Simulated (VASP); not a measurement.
# Se (R-3m) in VASP: a series of runs

The runs below take Se through single point, with r2SCAN.

All numbers are computed with VASP 6.6.1; they aren't measurements. Logs are shortened: lines on timing, memory, paths and dates and some standing lists are left out, and cuts for length are marked.

## (1) The cell of the first run

The structure is trigonal, space group R-3m (No. 166). Conventional cell: a = 3.881 Å, b = 3.881 Å, c = 2.775 Å, α = 90.00°, β = 90.00°, γ = 120.00°. Within 3.2 Å of Se (site symmetry -3m) lie 14 Se at 2.42 to 2.91 Å.

## (2) Single point, r2SCAN

The input, POSCAR:

```
Se
1.0
    1.9404854031      1.1203397699      0.9249914035
   -1.9404854031      1.1203397699      0.9249914035
    0.0000000000     -2.2406795397      0.9249914035
Se
1
Direct
    0.0000000000      0.0000000000      0.0000000000
```

The input, INCAR.step1:

```
ALGO = Normal
EDIFF = 1E-5
ENCUT = 550
GGA = PE
GGA_COMPAT = False
ISMEAR = 0
LASPH = True
LCHARG = False
LREAL = False
LWAVE = True
NBANDS = 9
NELM = 120
PREC = Accurate
SIGMA = 0.1
```

The input, INCAR.step2:

```
ALGO = Normal
EDIFF = 1E-6
ENCUT = 550
GGA_COMPAT = False
ISIF = 2
ISMEAR = 0
ISTART = 1
LASPH = True
LCHARG = False
LMIXTAU = True
LREAL = False
LWAVE = False
METAGGA = R2SCAN
NBANDS = 9
NELM = 120
PREC = Accurate
SIGMA = 0.1
```

The input, KPOINTS:

```
k-points
0
Gamma
  9 9 9
```

Potentials or basis: VASP PAW PBE potentials, release 64 (Se).

Run with:

```
cat potpaw_PBE.64/Se/POTCAR > POTCAR
cp INCAR.step1 INCAR
mpirun -np 1 vasp_std > vasp.out
cp INCAR.step2 INCAR
mpirun -np 1 vasp_std > vasp.out
```

OUTCAR:

```text
EDIFF = 1E-6
   ENCUT = 550
   ISIF = 2
   ISMEAR = 0
   ISTART = 1
   LASPH = True
   LREAL = False
   METAGGA = R2SCAN
   NELM = 120
   PREC = Accurate

 ion  position               nearest neighbor table
   1  0.000  0.000  0.000-

  LATTYP: Found a trigonal (rhomboedric) cell.
 ALAT       =     2.4240985739
 COS(alpha) =    -0.2815932280

  Lattice vectors:

 A1 = (   1.9404854031,   1.1203397699,   0.9249914035)
 A2 = (  -1.9404854031,   1.1203397699,   0.9249914035)
 A3 = (   0.0000000000,  -2.2406795397,   0.9249914035)

Analysis of symmetry for initial positions (statically):
=====================================================================
 Subroutine PRICEL returns:
 Original cell was already a primitive cell.

 Routine SETGRP: Setting up the symmetry group for a
 trigonal (rhombohedral) supercell.

 Subroutine GETGRP returns: Found 12 space group operations
 (whereof 12 operations were pure point group operations)
 out of a pool of 12 trial point group operations.

The static configuration has the point symmetry D_3d.

Analysis of symmetry for dynamics (positions and initial velocities):
=====================================================================
 Subroutine PRICEL returns:
 Original cell was already a primitive cell.

 Routine SETGRP: Setting up the symmetry group for a
 trigonal (rhombohedral) supercell.

 Subroutine GETGRP returns: Found 12 space group operations
 (whereof 12 operations were pure point group operations)
 out of a pool of 12 trial point group operations.

The dynamic configuration has the point symmetry D_3d.

 Subroutine INISYM returns: Found 12 space group operations
 (whereof 12 operations are pure point group operations),
 and found     1 'primitive' translations

----------------------------------------------------------------------------------------

                                     Primitive cell

  volume of cell :      12.0656

  direct lattice vectors                    reciprocal lattice vectors
     1.940485403  1.120339770  0.924991403     0.257667488  0.148764394  0.360363709
    -1.940485403  1.120339770  0.924991403    -0.257667488  0.148764394  0.360363709
     0.000000000 -2.240679540  0.924991403     0.000000000 -0.297528788  0.360363709

  length of vectors
     2.424098574  2.424098574  2.424098574     0.467317218  0.467317218  0.467317218

  position of ions in fractional coordinates (direct lattice)
     0.000000000  0.000000000  0.000000000

  ion indices of the primitive-cell ions
   primitive index   ion index
                 1           1

----------------------------------------------------------------------------------------

 KPOINTS: k-points

Automatic generation of k-mesh.
 Grid dimensions read from file:
 generate k-points for:    9    9    9

 Generating k-lattice:

  Cartesian coordinates                     Fractional coordinates (reciprocal lattice)
     0.028629721  0.016529377  0.040040412     0.111111111  0.000000000  0.000000000
    -0.028629721  0.016529377  0.040040412     0.000000000  0.111111111  0.000000000
     0.000000000 -0.033058754  0.040040412     0.000000000  0.000000000  0.111111111

  Length of vectors
     0.051924135  0.051924135  0.051924135

  Shift w.r.t. Gamma in fractional coordinates (k-lattice)
     0.000000000  0.000000000  0.000000000

 Subroutine IBZKPT returns following result:
 ===========================================

 Found     85 irreducible k-points:

 Following reciprocal coordinates:
            Coordinates               Weight
  0.000000  0.000000  0.000000      1.000000
  0.111111 -0.000000  0.000000      6.000000
  0.222222 -0.000000  0.000000      6.000000
  0.333333  0.000000  0.000000      6.000000
  0.444444 -0.000000  0.000000      6.000000
  0.111111  0.111111  0.000000      6.000000
[... 16 lines left out ...]
 -0.333333  0.333333  0.000000      6.000000
  0.444444  0.444444  0.000000      6.000000
 [... further k-points ...]
   k-points           NKPTS =     85   k-points in BZ     NKDIM =     85   number of bands    NBANDS=      9
   number of dos      NEDOS =    301   number of ions     NIONS =      1
   total plane-waves  NPLWV =   8000
   dimension x,y,z NGX =    20 NGY =   20 NGZ =   20
   dimension x,y,z NGXF=    40 NGYF=   40 NGZF=   40
   ions per type =               1
   NGX,Y,Z   is equivalent  to a cutoff of  13.72, 13.72, 13.72 a.u.
   NGXF,Y,Z  is equivalent  to a cutoff of  27.43, 27.43, 27.43 a.u.
 SYSTEM =  unknown system
   PREC   = accura    normal or accurate (medium, high low for compatibility)
   ISTART =      1    job   : 0-new  1-cont  2-samecut
   ICHARG =      0    charge: 1-file 2-atom 10-const
   ISPIN  =      1    spin polarized calculation?
   LNONCOLLINEAR =      F non collinear calculations
   LSORBIT =      F    spin-orbit coupling
   LASPH  =      T    aspherical Exc in radial PAW
   ENCUT  =  550.0 eV  40.42 Ry    6.36 a.u.   4.64  4.64  4.64*2*pi/ulx,y,z
   NELM   =    120;   NELMIN=  2; NELMDL=  0     # of ELM steps
   EDIFF  = 0.1E-05   stopping-criterion for ELM
   LREAL  =      F    real-space projection
   EDIFFG = 0.1E-04   stopping-criterion for IOM
   NSW    =      0    number of steps for IOM
   IBRION =     -1    ionic relax: 0-MD 1-quasi-New 2-CG
   NFREE  =      0    steps in history (QN), initial steepest desc. (CG)
   ISIF   =      2    stress and relaxation
   ISYM   =      2    0-nonsym 1-usesym 2-fastsym
   POTIM  = 0.5000    time-step for ionic-motion
   TEBEG  =    0.0;   TEEND  =   0.0 temperature during run
   PSTRESS=    0.0 pullay stress
   NELECT =       6.0000    total number of electrons
   NUPDOWN=      -1.0000    fix difference up-down
   EMIN   =  10.00;   EMAX   =-10.00  energy-range for DOS
   EFERMI =   0.00;   METHOD = LEGACY
   ISMEAR =     0;   SIGMA  =   0.10  broadening in eV -4-tet -1-fermi 0-gaus
   EFERMI_NEDOS =   21; number of points for ismear=-14 and -15
   IALGO  =     38    algorithm
   IMIX   =      4    mixing-type and parameters
     AMIX     =   0.40;   BMIX     =  1.00
     AMIX_MAG =   1.60;   BMIX_MAG =  1.00
  volume/ion in A,a.u.               =      12.07        81.42
  Fermi-wavevector in a.u.,A,eV,Ry     =   1.297007  2.450987 22.888080  1.682226
  Thomas-Fermi vector in A             =   2.428427
   LORBIT       =      0    0 simple, 1 ext, 2 COOP (PROOUT), +10 PAW based schemes
   METAGGA = R2SCAN    functional components
   LHFCALC =     F    Hartree Fock is set to
   AEXX    =    0.0000 exact exchange contribution
   IVDW    =     0    specifies the selected vdW correction
   LEPSILON=     F    determine dielectric tensor
   LRPA    =     F    only Hartree local field effects (RPA)
 non-spin polarized calculation
 Gauss-broadening in eV      SIGMA  =   0.10
  energy-cutoff  :      550.00
  volume of cell :       12.07
 maximum number of plane-waves:       368
   NGX =  9   NGY =  9   NGZ =  9

 number of electron       5.9999999 magnetization

 Free energy of the ion-electron system (eV)
  ---------------------------------------------------
  ext. energy  EPLUGINS =         0.00000000
  ---------------------------------------------------
  free energy    TOTEN  =       -11.57896389 eV

  energy without entropy =      -11.57652794  energy(sigma->0) =      -11.57774592

 E-fermi :  13.5061     XC(G=0): -13.8773

 val. band max:       13.4882844926   @ k =  -0.2222   0.2222   0.0000
 cond. band min:      13.5248293941   @ k =  -0.1111   0.4444   0.1111
 fundamental gap:      0.0365449015
 Fermi energy:        13.5060654712

 k-point     1 :       0.0000    0.0000    0.0000
  band No.  band energies     occupation
      1     -10.0983      2.00000
      2      18.1487      0.00000
      3      20.8753      0.00000
      4      20.8753      0.00000
      5      25.5556      0.00000
      6      25.5556      0.00000
      7      28.8298      0.00000
      8      33.5853      0.00000
      9      33.5853      0.00000

 k-point     2 :       0.1111   -0.0000    0.0000
  band No.  band energies     occupation
      1      -9.6879      2.00000
      2      15.7470      0.00000
      3      18.7416      0.00000
      4      20.3571      0.00000
      5      25.5059      0.00000
      6      27.5968      0.00000
      7      29.3993      0.00000
      8      32.1848      0.00000
      9      32.7351      0.00000

 k-point     3 :       0.2222   -0.0000    0.0000
  band No.  band energies     occupation
      1      -8.4645      2.00000
      2      10.4827      2.00000
      3      17.2317      0.00000
      4      19.4465      0.00000
      5      24.4262      0.00000
      6      26.1963      0.00000
      7      32.5623      0.00000
      8      32.6771      0.00000
      9      34.7108      0.00000

 k-point     4 :       0.3333    0.0000    0.0000
  band No.  band energies     occupation
      1      -6.4734      2.00000
      2       5.4363      2.00000
      3      16.1280      0.00000
      4      18.7727      0.00000
      5      22.9008      0.00000
      6      24.5921      0.00000
      7      34.6230      0.00000
      8      36.8348      0.00000
      9      37.0383      0.00000

 k-point     5 :       0.4444   -0.0000    0.0000
  band No.  band energies     occupation
      1      -4.0236      2.00000
      2       1.4066      2.00000
      3      15.5369      0.00000
      4      18.4698      0.00000
      5      21.9418      0.00000
      6      23.7447      0.00000
      7      37.4280      0.00000
      8      39.0616      0.00000
      9      40.9587      0.00000

 k-point     6 :       0.1111    0.1111    0.0000
  band No.  band energies     occupation
      1      -8.9675      2.00000
      2      13.5927      0.22039
      3      14.9872      0.00000
      4      18.4272      0.00000
      5      26.6327      0.00000
      6      29.2175      0.00000
      7      31.5401      0.00000
      8      32.4856      0.00000
      9      35.7652      0.00000
[... 169 lines left out ...]
 k-point    21 :       0.4444    0.3333    0.0000
  band No.  band energies     occupation
      1      -1.4219      2.00000
      2       3.2307      2.00000
      3       6.3244      2.00000
      4      17.1989      0.00000
      5      25.6999      0.00000
      6      26.7267      0.00000
      7      31.1646      0.00000
      8      34.3737      0.00000
      9      39.6038      0.00000

 k-point    22 :      -0.4444    0.3333    0.0000
  band No.  band energies     occupation
      1      -3.6926      2.00000
      2       5.2471      2.00000
      3       9.6766      2.00000
      4      18.2934      0.00000
      5      21.5228      0.00000
      6      25.3644      0.00000
      7      30.5015      0.00000
      8      35.1854      0.00000
      9      37.8400      0.00000

 k-point    23 :      -0.3333    0.3333    0.0000
  band No.  band energies     occupation
      1      -5.5523      2.00000
      2       7.8844      2.00000
      3      12.3086      2.00000
      4      19.3122      0.00000
      5      19.3234      0.00000
      6      25.1641      0.00000
      7      30.4643      0.00000
      8      31.7571      0.00000
      9      40.3408      0.00000

 k-point    24 :       0.4444    0.4444    0.0000
  band No.  band energies     occupation
      1      -0.6934      2.00000
      2       1.5281      2.00000
      3       8.9641      2.00000
      4      17.9678      0.00000
      5      21.1433      0.00000
      6      25.1035      0.00000
      7      33.6263      0.00000
      8      33.6524      0.00000
      9      38.5187      0.00000

 [... further k-points ...]

------------------------ aborting loop because EDIFF is reached ----------------------------------------

  FORCE on cell =-STRESS in cart. coord.  units (eV):
  Direction    XX          YY          ZZ          XY          YZ          ZX
  --------------------------------------------------------------------------------------
  -------------------------------------------------------------------------------------
  Total        9.4703692      9.4703692      9.4719976      0.0000000      0.0000000      0.0000000
  in kB     1257.5591250   1257.5591250   1257.7753525      0.0000000      0.0000000      0.0000000
  external PRESSURE =    1257.6312008 kB  Pullay stress =       0.0000000 kB

 VOLUME and BASIS-vectors are now :
 -----------------------------------------------------------------------------
  energy-cutoff  :      550.00
  volume of cell :       12.07
      direct lattice vectors                 reciprocal lattice vectors
     1.940485403  1.120339770  0.924991403     0.257667488  0.148764394  0.360363709
    -1.940485403  1.120339770  0.924991403    -0.257667488  0.148764394  0.360363709
     0.000000000 -2.240679540  0.924991403     0.000000000 -0.297528788  0.360363709

 POSITION                                       TOTAL-FORCE (eV/Angst)
 -----------------------------------------------------------------------------------
      0.00000      0.00000      0.00000        -0.000000      0.000000      0.000000
 -----------------------------------------------------------------------------------
    total drift:                               -0.000000     -0.000000      0.000000

  FREE ENERGIE OF THE ION-ELECTRON SYSTEM (eV)
  ---------------------------------------------------
  free  energy   TOTEN  =       -11.5789638943 eV

  energy  without entropy=      -11.5765279417  energy(sigma->0) =      -11.57774592
```

Wall time 40 s (1 thread of Intel Xeon 8481C, shared host); peak memory 0.13 GiB.

Results:

```
Free energy            : -11.5790 eV
Pressure               : 125.8 GPa
Band gap on the k mesh : zero (bands 3 and 4 overlap by 13.78 eV)
```

Caveat: the cell stands under pressure; the PAW data sets were made with another functional, which shifts forces and pressure a little.

## (3) Single point, r2SCAN

This run uses another cell than the first one, of 12.20 Å³/atom.

The input, POSCAR:

```
Se
1.0
    1.9131668887      1.1045674182      0.9619514053
   -1.9131668887      1.1045674182      0.9619514053
    0.0000000000     -2.2091348363      0.9619514053
Se
1
Direct
    0.0000000000      0.0000000000      0.0000000000
```

The input, INCAR.step1:

```
  PREC = Accurate
  ENCUT = 550
  ISMEAR = 0
  SIGMA = 0.1
  LREAL = False
  LASPH = True
  NELM = 120
  NBANDS = 9
  GGA = PE
  ALGO = Normal
  EDIFF = 1E-5
  LWAVE = True
  LCHARG = False
  GGA_COMPAT = False
```

The input, INCAR.step2:

```
  PREC = Accurate
  ENCUT = 550
  EDIFF = 1E-6
  ISMEAR = 0
  SIGMA = 0.1
  LREAL = False
  LASPH = True
  NELM = 120
  ALGO = Normal
  ISIF = 2
  LWAVE = False
  LCHARG = True
  METAGGA = R2SCAN
  LMIXTAU = True
  LELF = True
  LVHAR = True
  NBANDS = 9
  ISTART = 1
  GGA_COMPAT = False
```

The input, KPOINTS:

```
regular mesh
0
Gamma
  21 21 21
```

Potentials or basis: VASP PAW PBE potentials, release 64 (Se).

Run with:

```
cat potpaw_PBE.64/Se/POTCAR > POTCAR
cp INCAR.step1 INCAR
mpirun -np 1 vasp_std > vasp.out
cp INCAR.step2 INCAR
mpirun -np 1 vasp_std > vasp.out
```

Wall time 5.1 min (1 thread of Intel Xeon 8481C, shared host); peak memory 0.22 GiB.

Results (log left out):

```yaml
Free_energy: -11.7290 eV
Pressure: 125.8 GPa
Band_gap_on_the_k_mesh: zero (bands 3 and 4 overlap by 13.73 eV)
```

Stress tensor (GPa, compression positive):
```
125.91   0.00   0.00
  0.00 125.91   0.00
  0.00   0.00 125.60
```

Levels at points of the mesh, in eV from the Fermi level:
| k point | band 1 | band 2 | band 3 | band 4 | band 5 | band 6 | band 7 | band 8 |
| --- | --- | --- | --- | --- | --- | --- | --- | --- |
| (0.00, 0.00, 0.00) | -23.51 | 3.98 | 6.93 | 6.93 | 11.16 | 11.16 | 15.28 | 20.91 |

Caveat: the cell stands under pressure; the PAW data sets were made with another functional, which shifts forces and pressure a little.

The gap in the log of VASP goes by the Fermi energy; the results here count the filled bands.